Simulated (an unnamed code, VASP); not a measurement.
# Pt3Pb in VASP and in the unnamed code

```
Pt Pb
1.0
     4.05800   -0.04058   -0.04058
    -0.04058    4.05800   -0.04058
    -0.04058   -0.04058    4.05800
Pt Pb
3 1
Direct
  0.00000 0.50000 0.50000
  0.50000 0.00000 0.50000
  0.50000 0.50000 0.00000
  0.00000 0.00000 0.00000
```

Change from the starting cell: equal xy, yz and zx shear strains of -2 %, PAW files.

Alike in both runs: task electric field gradients; functional LDA; k mesh 9 × 9 × 9; occupations fermi-dirac, width 0.03 eV; no spin polarisation.

|  | VASP | unnamed code |
| --- | --- | --- |
| version | VASP 6.6.1 | unnamed code |
| potentials or method | VASP PAW LDA potentials, release 64 (Pt, Pb_d) | PAW with the unnamed code's default frozen-core files, scalar-relativistic |
| plane-wave cutoff (eV) | 520 | 420 |
| valence electrons in the cell | 44 | 68 |

```tsv
	VASP	unnamed code	unnamed code less VASP
pressure (GPa)	-2.0	-2.6	-0.63
traceless stress, the component that is largest in VASP (GPa)	1.19	1.14	-0.050
size of Vzz on the site where it differs most (V/Å²)	151.3	158.0	+6.68
```

LDA's correlation is that of Perdew and Zunger in VASP and of Perdew and Wang (1992) in the unnamed code. VASP's potentials hold 44 valence electrons a cell and the unnamed code's 68, so a difference there can come from the potentials and not from the codes.

Neither program's run includes spin-orbit coupling.

Time and hardware:

|  | VASP | unnamed code |
| --- | --- | --- |
| wall time | not given | 21 s |
| run on | 1 core | 1 thread |
| processor | AMD EPYC 9R45 (Zen 5) | Arm Neoverse V1 |
| launch command | `mpirun -np 1 vasp_std > vasp.out` | `dft run input.yaml --threads 1 --pin off --max-ram 4096MiB --backend cpu --events-out ev --progress --plain --runs-dir out` |

Each run was timed once on a shared host, so it is rough. A run may also have computed things that aren't shown. The unnamed code was a development build.
